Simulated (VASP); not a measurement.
CdPd3, 4 atoms in the cell. The structure is cubic, space group Pm-3m (No. 221). Conventional cell: a = 3.997 Å, b = 3.997 Å, c = 3.997 Å, α = 90.00°, β = 90.00°, γ = 90.00°. Cd (site symmetry m-3m) has 12 Pd at 2.83 Å within 3.7 Å. Pd (site symmetry 4/mmm) has 4 Cd at 2.83 Å and 8 Pd at 2.83 Å within 3.7 Å. 

```yaml
Program: VASP 6.6.1
Task: relaxation of volume and atoms at fixed shape
Functional: LDA
Potentials_or_basis: VASP PAW LDA potentials, release 64 (Cd_sv_GW, Pd_sv_GW)
Cutoff: 630 eV
k_mesh: 6 × 6 × 6
Occupations: gaussian, width 0.1 eV
Spin: no spin polarisation
Dipole_correction: no
Further_INCAR_settings: ALGO = Normal; EDIFF = 1e-07; IBRION = 2; EDIFFG = -0.02; NSW = 80; ISIF = 8
```

Potentials or basis: VASP PAW LDA potentials, release 64 (Cd_sv_GW, Pd_sv_GW).

Command:

```console
$ cat potpaw_LDA.64/Cd_sv_GW/POTCAR potpaw_LDA.64/Pd_sv_GW/POTCAR > POTCAR
$ mpirun -np 1 vasp_std > vasp.out
```

Hardware: 1 thread of AMD EPYC 7R43 64-Core Processor (Zen 3), with other jobs on the host.

Q: Estimate the wall time of this run.

A: Run time: 6.8 min on 1 thread of AMD EPYC 7R43 64-Core Processor (Zen 3), on a shared host, peak memory 0.2 GiB. Counts: scf iterations 44, k points 20, ion steps 4.
